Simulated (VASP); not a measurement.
# Ta3N (P-3m1) in VASP: a series of runs

Ta3N is run at these levels: PBEsol; tasks: single point.

Program: VASP 6.6.1. These are calculated values, not measurements. Logs are shortened: lines on timing, memory, paths and dates and some standing lists are left out, and cuts for length are marked.

## 1. The cell of the first run

It takes space group P-3m1 (No. 164, trigonal). The conventional cell has a = 3.168 Å, b = 3.168 Å, c = 6.685 Å, α = 90.00°, β = 90.00°, γ = 120.00°. Within 3.8 Å of Ta (site symmetry -3m) lie 12 Ta at 2.85 to 3.17 Å and 2 N at 3.34 Å. Within 3.0 Å of Ta (site symmetry 3m) lie 3 N at 2.16 Å and 6 Ta at 2.85 to 2.94 Å. N (site symmetry -3m) has 6 Ta at 2.16 Å within 2.9 Å.

## 2. Single point, PBEsol

Input file INCAR:

```
SYSTEM = Ta3N
PREC     = Accurate       ! precision mode
ENCUT    = 520            ! plane-wave cutoff, eV
EDIFF    = 1E-6           ! SCF threshold, eV
ISMEAR   = 0              ! smearing method
SIGMA    = 0.15           ! smearing width, eV
LREAL    = .FALSE.        ! projectors in reciprocal space
LASPH    = .TRUE.         ! aspherical terms in the spheres
NELM     = 80             ! most SCF steps
ALGO     = Normal         ! electronic algorithm
ISIF     = 2              ! what is computed and relaxed
LWAVE    = .FALSE.        ! write WAVECAR
LCHARG   = .FALSE.        ! write CHGCAR
GGA      = PS             ! functional
NBANDS   = 27             ! bands
```

Input file KPOINTS:

```
regular mesh
0
G
  24 24 8
  0 0 0
```

Input file POSCAR:

```
Ta3N
1.0
    3.1675342616      0.0000000000      0.0000000000
   -1.5837671308      2.7431651379      0.0000000000
    0.0000000000      0.0000000000      6.6849452674
Ta N
3 1
Direct
    0.0000000000      0.0000000000      0.5000000000
    0.3333333333      0.6666666667      0.1725859860
    0.6666666667      0.3333333333      0.8274140140
    0.0000000000      0.0000000000      0.0000000000
```

Potentials or basis: VASP PAW PBE potentials, release 64 (Ta_pv, N).

Command:

```sh
> cat potpaw_PBE.64/Ta_pv/POTCAR potpaw_PBE.64/N/POTCAR > POTCAR
> mpirun -np 1 vasp_std > vasp.out
```

OUTCAR:

```text
SYSTEM = Ta3N
   PREC = Accurate
   ENCUT = 520
   EDIFF = 1E-6
   ISMEAR = 0
   LREAL = .FALSE.
   LASPH = .TRUE.
   NELM = 80
   ISIF = 2
   GGA = PS

 ion  position               nearest neighbor table
   1  0.000  0.000  0.500-   2 2.85   3 2.85   2 2.85   3 2.85   3 2.85   2 2.85
   2  0.333  0.667  0.173-   4 2.16   4 2.16   4 2.16   1 2.85   1 2.85   1 2.85   3 2.94   3 2.94
                             3 2.94
   3  0.667  0.333  0.827-   4 2.16   4 2.16   4 2.16   1 2.85   1 2.85   1 2.85   2 2.94   2 2.94
                             2 2.94
   4  0.000  0.000  0.000-   2 2.16   3 2.16   2 2.16   3 2.16   3 2.16   2 2.16

  LATTYP: Found a hexagonal cell.
 ALAT       =     3.1675342616
 C/A-ratio  =     2.1104571302

  Lattice vectors:

 A1 = (   3.1675342616,   0.0000000000,   0.0000000000)
 A2 = (  -1.5837671308,   2.7431651379,   0.0000000000)
 A3 = (   0.0000000000,   0.0000000000,   6.6849452674)

Analysis of symmetry for initial positions (statically):
=====================================================================
 Subroutine PRICEL returns:
 Original cell was already a primitive cell.

 Routine SETGRP: Setting up the symmetry group for a
 hexagonal supercell.

 Subroutine GETGRP returns: Found 12 space group operations
 (whereof 12 operations were pure point group operations)
 out of a pool of 24 trial point group operations.

The static configuration has the point symmetry D_3d.

Analysis of symmetry for dynamics (positions and initial velocities):
=====================================================================
 Subroutine PRICEL returns:
 Original cell was already a primitive cell.

 Routine SETGRP: Setting up the symmetry group for a
 hexagonal supercell.

 Subroutine GETGRP returns: Found 12 space group operations
 (whereof 12 operations were pure point group operations)
 out of a pool of 24 trial point group operations.

The dynamic configuration has the point symmetry D_3d.

 Subroutine INISYM returns: Found 12 space group operations
 (whereof 12 operations are pure point group operations),
 and found     1 'primitive' translations

----------------------------------------------------------------------------------------

                                     Primitive cell

  volume of cell :      58.0860

  direct lattice vectors                    reciprocal lattice vectors
     3.167534262  0.000000000  0.000000000     0.315702978  0.182271199  0.000000000
    -1.583767131  2.743165138  0.000000000     0.000000000  0.364542399  0.000000000
     0.000000000  0.000000000  6.684945267     0.000000000  0.000000000  0.149589856

  length of vectors
     3.167534262  3.167534262  6.684945267     0.364542399  0.364542399  0.149589856

  position of ions in fractional coordinates (direct lattice)
     0.000000000  0.000000000  0.500000000
     0.333333333  0.666666667  0.172585986
     0.666666667  0.333333333  0.827414014
     0.000000000  0.000000000  0.000000000

  ion indices of the primitive-cell ions
   primitive index   ion index
                 1           1
                 2           2
                 3           3
                 4           4

----------------------------------------------------------------------------------------

 KPOINTS: regular mesh

Automatic generation of k-mesh.
 Grid dimensions read from file:
 generate k-points for:   24   24    8

 Generating k-lattice:

  Cartesian coordinates                     Fractional coordinates (reciprocal lattice)
     0.013154291  0.007594633  0.000000000     0.041666667  0.000000000  0.000000000
     0.000000000  0.015189267  0.000000000     0.000000000  0.041666667  0.000000000
     0.000000000  0.000000000  0.018698732     0.000000000  0.000000000  0.125000000

  Length of vectors
     0.015189267  0.015189267  0.018698732

  Shift w.r.t. Gamma in fractional coordinates (k-lattice)
     0.000000000  0.000000000  0.000000000

 Subroutine IBZKPT returns following result:
 ===========================================

 Found    449 irreducible k-points:

 Following reciprocal coordinates:
            Coordinates               Weight
  0.000000  0.000000  0.000000      1.000000
  0.041667  0.000000  0.000000      6.000000
  0.083333  0.000000  0.000000      6.000000
  0.125000  0.000000  0.000000      6.000000
  0.166667  0.000000  0.000000      6.000000
  0.208333  0.000000  0.000000      6.000000
[... 16 lines left out ...]
  0.416667  0.041667  0.000000     12.000000
  0.458333  0.041667  0.000000     12.000000
 [... further k-points ...]
   k-points           NKPTS =    449   k-points in BZ     NKDIM =    449   number of bands    NBANDS=     27
   number of dos      NEDOS =    301   number of ions     NIONS =      4
   total plane-waves  NPLWV =  28800
   dimension x,y,z NGX =    24 NGY =   24 NGZ =   50
   dimension x,y,z NGXF=    48 NGYF=   48 NGZF=  100
   ions per type =               3   1
   NGX,Y,Z   is equivalent  to a cutoff of  12.60, 12.60, 12.43 a.u.
   NGXF,Y,Z  is equivalent  to a cutoff of  25.19, 25.19, 24.87 a.u.
 SYSTEM =  Ta3N
   PREC   = accura    normal or accurate (medium, high low for compatibility)
   ISTART =      0    job   : 0-new  1-cont  2-samecut
   ICHARG =      2    charge: 1-file 2-atom 10-const
   ISPIN  =      1    spin polarized calculation?
   LNONCOLLINEAR =      F non collinear calculations
   LSORBIT =      F    spin-orbit coupling
   LASPH  =      T    aspherical Exc in radial PAW
   ENCUT  =  520.0 eV  38.22 Ry    6.18 a.u.   5.89  5.89 12.43*2*pi/ulx,y,z
   NELM   =     80;   NELMIN=  2; NELMDL= -5     # of ELM steps
   EDIFF  = 0.1E-05   stopping-criterion for ELM
   LREAL  =      F    real-space projection
   EDIFFG = 0.1E-04   stopping-criterion for IOM
   NSW    =      0    number of steps for IOM
   IBRION =     -1    ionic relax: 0-MD 1-quasi-New 2-CG
   NFREE  =      0    steps in history (QN), initial steepest desc. (CG)
   ISIF   =      2    stress and relaxation
   ISYM   =      2    0-nonsym 1-usesym 2-fastsym
   POTIM  = 0.5000    time-step for ionic-motion
   TEBEG  =    0.0;   TEEND  =   0.0 temperature during run
   PSTRESS=    0.0 pullay stress
   NELECT =      38.0000    total number of electrons
   NUPDOWN=      -1.0000    fix difference up-down
   EMIN   =  10.00;   EMAX   =-10.00  energy-range for DOS
   EFERMI =   0.00;   METHOD = LEGACY
   ISMEAR =     0;   SIGMA  =   0.15  broadening in eV -4-tet -1-fermi 0-gaus
   EFERMI_NEDOS =   21; number of points for ismear=-14 and -15
   IALGO  =     38    algorithm
   IMIX   =      4    mixing-type and parameters
     AMIX     =   0.40;   BMIX     =  1.00
     AMIX_MAG =   1.60;   BMIX_MAG =  1.00
  volume/ion in A,a.u.               =      14.52        98.00
  Fermi-wavevector in a.u.,A,eV,Ry     =   1.421169  2.685620 27.479968  2.019721
  Thomas-Fermi vector in A             =   2.542007
   LORBIT       =      0    0 simple, 1 ext, 2 COOP (PROOUT), +10 PAW based schemes
   GGA     = PS    functional components
   LHFCALC =     F    Hartree Fock is set to
   AEXX    =    0.0000 exact exchange contribution
   IVDW    =     0    specifies the selected vdW correction
   LEPSILON=     F    determine dielectric tensor
   LRPA    =     F    only Hartree local field effects (RPA)
 non-spin polarized calculation
 Gauss-broadening in eV      SIGMA  =   0.15
  energy-cutoff  :      520.00
  volume of cell :       58.09
 maximum number of plane-waves:      1580
   NGX = 11   NGY = 11   NGZ = 25

 number of electron      37.9999998 magnetization

 Free energy of the ion-electron system (eV)
  ---------------------------------------------------
  ext. energy  EPLUGINS =         0.00000000
  ---------------------------------------------------
  free energy    TOTEN  =       -47.99586582 eV

  energy without entropy =      -47.96596093  energy(sigma->0) =      -47.98091337

 E-fermi :   6.6406     XC(G=0): -12.9515

 val. band max:        6.6400165248   @ k =   0.4583   0.0417   0.0000
 cond. band min:       6.6452946900   @ k =   0.4167   0.0000   0.3750
 fundamental gap:      0.0052781653
 Fermi energy:         6.6406290451

 k-point     1 :       0.0000    0.0000    0.0000
  band No.  band energies     occupation
      1     -28.3611      2.00000
      2     -27.9705      2.00000
      3     -27.8609      2.00000
      4     -27.8609      2.00000
      5     -27.7788      2.00000
      6     -27.7788      2.00000
[... 19 lines left out ...]
     26       9.4785      0.00000
     27      10.1172      0.00000

 k-point     2 :       0.0417    0.0000    0.0000
  band No.  band energies     occupation
      1     -28.3605      2.00000
      2     -27.9819      2.00000
      3     -27.8654      2.00000
      4     -27.8579      2.00000
      5     -27.7839      2.00000
      6     -27.7786      2.00000
[... 19 lines left out ...]
     26       9.5543      0.00000
     27      10.3249      0.00000

 k-point     3 :       0.0833    0.0000    0.0000
  band No.  band energies     occupation
      1     -28.3591      2.00000
      2     -28.0128      2.00000
      3     -27.8780      2.00000
      4     -27.8531      2.00000
      5     -27.7970      2.00000
      6     -27.7788      2.00000
[... 19 lines left out ...]
     26       9.7493      0.00000
     27      10.6652      0.00000

 k-point     4 :       0.1250    0.0000    0.0000
  band No.  band energies     occupation
      1     -28.3577      2.00000
      2     -28.0581      2.00000
      3     -27.8966      2.00000
      4     -27.8588      2.00000
      5     -27.8080      2.00000
      6     -27.7804      2.00000
[... 19 lines left out ...]
     26      10.1071      0.00000
     27      10.8939      0.00000
[... 516 lines left out ...]
      4     -28.0404      2.00000
      5     -27.8323      2.00000
      6     -27.7701      2.00000
[... 19 lines left out ...]
     26      11.6903      0.00000
     27      11.9166      0.00000

 k-point    23 :       0.4167    0.0417    0.0000
  band No.  band energies     occupation
      1     -28.4760      2.00000
      2     -28.4292      2.00000
      3     -28.0663      2.00000
      4     -28.0556      2.00000
      5     -27.8372      2.00000
      6     -27.7674      2.00000
[... 19 lines left out ...]
     26      11.6333      0.00000
     27      11.8191      0.00000

 k-point    24 :       0.4583    0.0417    0.0000
  band No.  band energies     occupation
      1     -28.4883      2.00000
      2     -28.4413      2.00000
      3     -28.0695      2.00000
      4     -28.0643      2.00000
      5     -27.8397      2.00000
      6     -27.7659      2.00000
[... 19 lines left out ...]
     26      11.5430      0.00000
     27      11.6616      0.00000

 [... further k-points ...]
[... 5 lines left out ...]
  --------------------------------------------------------------------------------------
  -------------------------------------------------------------------------------------
  Total       -2.0008482     -2.0008482      5.7975583      0.0000000      0.0000000      0.0000000
  in kB      -55.1891355    -55.1891355    159.9132979      0.0000000      0.0000000      0.0000000
  external PRESSURE =      16.5116757 kB  Pullay stress =       0.0000000 kB

 VOLUME and BASIS-vectors are now :
 -----------------------------------------------------------------------------
  energy-cutoff  :      520.00
  volume of cell :       58.09
      direct lattice vectors                 reciprocal lattice vectors
     3.167534262  0.000000000  0.000000000     0.315702978  0.182271199  0.000000000
    -1.583767131  2.743165138  0.000000000     0.000000000  0.364542399  0.000000000
     0.000000000  0.000000000  6.684945267     0.000000000  0.000000000  0.149589856

 POSITION                                       TOTAL-FORCE (eV/Angst)
 -----------------------------------------------------------------------------------
      0.00000      0.00000      3.34247        -0.000000      0.000000      0.000000
     -0.00000      1.82878      1.15373        -0.000000     -0.000000     -0.754659
      1.58377      0.91439      5.53122         0.000000      0.000000      0.754659
      0.00000      0.00000      0.00000        -0.000000      0.000000      0.000000
 -----------------------------------------------------------------------------------
    total drift:                               -0.000000      0.000000      0.000000

  FREE ENERGIE OF THE ION-ELECTRON SYSTEM (eV)
  ---------------------------------------------------
  free  energy   TOTEN  =       -47.9958658172 eV

  energy  without entropy=      -47.9659609304  energy(sigma->0) =      -47.98091337
```

Wall time 15 min (1 thread of Intel Xeon 8259CL, shared host); peak memory 0.63 GiB.

Results:

| Quantity | Value |
| --- | --- |
| Free energy | -47.9959 eV |
| Pressure | 1.7 GPa |
| Largest force | 0.755 eV/Å |
| Band gap on the k mesh | zero (bands 19 and 20 overlap by 0.87 eV) |

Forces on the atoms (eV/Å):
```
Ta   0.000  0.000  0.000
Ta   0.000  0.000 -0.755
Ta   0.000  0.000  0.755
N    0.000  0.000  0.000
```

Caveat: the stress differs along the axes, from -6 to 16 GPa; the PAW data sets were made with another functional, which shifts forces and pressure a little; spin-orbit coupling is left out, which moves the levels of the heavy elements.

## 3. Single point, PBEsol

Input file INCAR:

```
SYSTEM = Ta3N
PREC = Accurate
ENCUT = 520
EDIFF = 1E-6
ISMEAR = 0
SIGMA = 0.15
LREAL = .False.
LASPH = .True.
NELM = 80
ALGO = Normal
ISIF = 2
LWAVE = .False.
LCHARG = .True.
GGA = PS
LELF = .True.
LVHAR = .True.
NBANDS = 27
```

Input file KPOINTS:

```
Automatic mesh
0
Gamma
  24 24 8
  0 0 0
```

Input file POSCAR:

```
Ta3N
1.0
    2.8235829299      0.0000000000      0.0000000000
   -1.4117914649      2.4452945469      0.0000000000
    0.0000000000      0.0000000000      8.4127774968
Ta N
3 1
Direct
    0.0000000000      0.0000000000      0.5000000000
    0.3333333333      0.6666666667      0.1725859860
    0.6666666667      0.3333333333      0.8274140140
    0.0000000000      0.0000000000      0.0000000000
```

Potentials or basis: VASP PAW PBE potentials, release 64 (Ta_pv, N).

Command:

```sh
> cat potpaw_PBE.64/Ta_pv/POTCAR potpaw_PBE.64/N/POTCAR > POTCAR
> mpirun -np 1 vasp_std > vasp.out
```

Run time: 18 min. Hardware: 1 thread of Intel Xeon 8259CL, shared host; peak memory 0.64 GiB.

It converged, with:

```yaml
Free_energy: -47.7311 eV
Pressure: 3.5 GPa
Largest_force: 0.371 eV/Å
Band_gap_on_the_k_mesh: zero (bands 19 and 20 overlap by 1.07 eV)
```

Forces on the atoms (eV/Å):
```
Ta   0.000  0.000  0.000
Ta   0.000  0.000  0.371
Ta   0.000  0.000 -0.371
N    0.000  0.000  0.000
```

Stress tensor (GPa, compression positive):
```
 15.87   0.00   0.00
  0.00  15.87   0.00
  0.00   0.00 -21.27
```

Levels at points of the mesh, in eV from the Fermi level:
```csv
k point,band 16,band 17,band 18,band 19,band 20,band 21,band 22,band 23
"(0.00, 0.00, 0.00)",-1.93,-1.59,0.15,0.29,0.29,0.99,0.99,2.10
"(0.50, 0.00, 0.00)",-2.98,-1.30,-0.73,0.09,1.54,2.04,3.51,4.50
"(0.00, 0.00, 0.50)",-2.00,-1.68,0.23,0.34,0.34,1.02,1.02,1.98
"(0.50, 0.00, 0.50)",-2.85,-1.53,-0.74,0.22,0.61,2.73,3.06,4.51
```

Caveat: the stress differs along the axes, from -21 to 16 GPa; the PAW data sets were made with another functional, which shifts forces and pressure a little; spin-orbit coupling is left out, which moves the levels of the heavy elements.
